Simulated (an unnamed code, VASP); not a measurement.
# One calculation of Ir, two programs

```
Ir
1.0
     2.97149    0.00000    0.00000
    -1.48574    2.57338    0.00000
     0.00000    0.00000    4.10531
Ir
2
Direct
  0.66667 0.33333 0.75000
  0.33333 0.66667 0.25000
```

Change from the starting cell: strain +0.080 along x and y, -0.080 along z, atoms carried along.

Alike in both runs: task single point; functional PBEsol; k mesh 18 × 18 × 12; occupations gaussian, width 0.15 eV; no spin polarisation.

```csv
,VASP,unnamed code
version,VASP 6.6.1,unnamed code
potentials or method,"VASP PAW PBE potentials, release 64 (Ir)","scalar-relativistic, plane waves, PAW"
plane-wave cutoff (eV),520,420
valence electrons in the cell,18,34
```

The unnamed code gave:

| Property | Result |
| --- | --- |
| gap on the k mesh at the Fermi level (eV) | none |
| pressure (GPa) | -23.0 |
| traceless stress, the component that is largest in VASP (GPa) | 18.80 |

Task: Which values does VASP return?

Result: gap on the k mesh at the Fermi level (eV): none; pressure (GPa): -22.5; traceless stress, the component that is largest in VASP (GPa): 18.83.

VASP's potentials were made for PBE, not for PBEsol. A gap of «none» marks a metal or a gap that the smearing closes. With one functional, cell and mesh, what is left measures potentials, basis and numerics. VASP's potentials hold 18 valence electrons a cell and the unnamed code's 34, so a difference there can come from the potentials and not from the codes.

Neither program's run includes spin-orbit coupling.

Run times:

|  | VASP | unnamed code |
| --- | --- | --- |
| wall time | not given | 7.2 s |
| run on | 1 core | 1 thread |
| processor | Intel Xeon Platinum 8259CL (Skylake/Cascade Lake) | Arm Neoverse V1 |
| launch command | `mpirun -np 1 vasp_std > vasp.out` | `dft run input.yaml --threads 1 --pin off --max-ram 2560MiB --backend cpu --events-out ev --progress --plain --runs-dir out` |

Each run was timed once on a host shared with other jobs, which can slow it. A run may also have computed things that aren't shown. The unnamed code was a development build. These times show the scale of the cost.
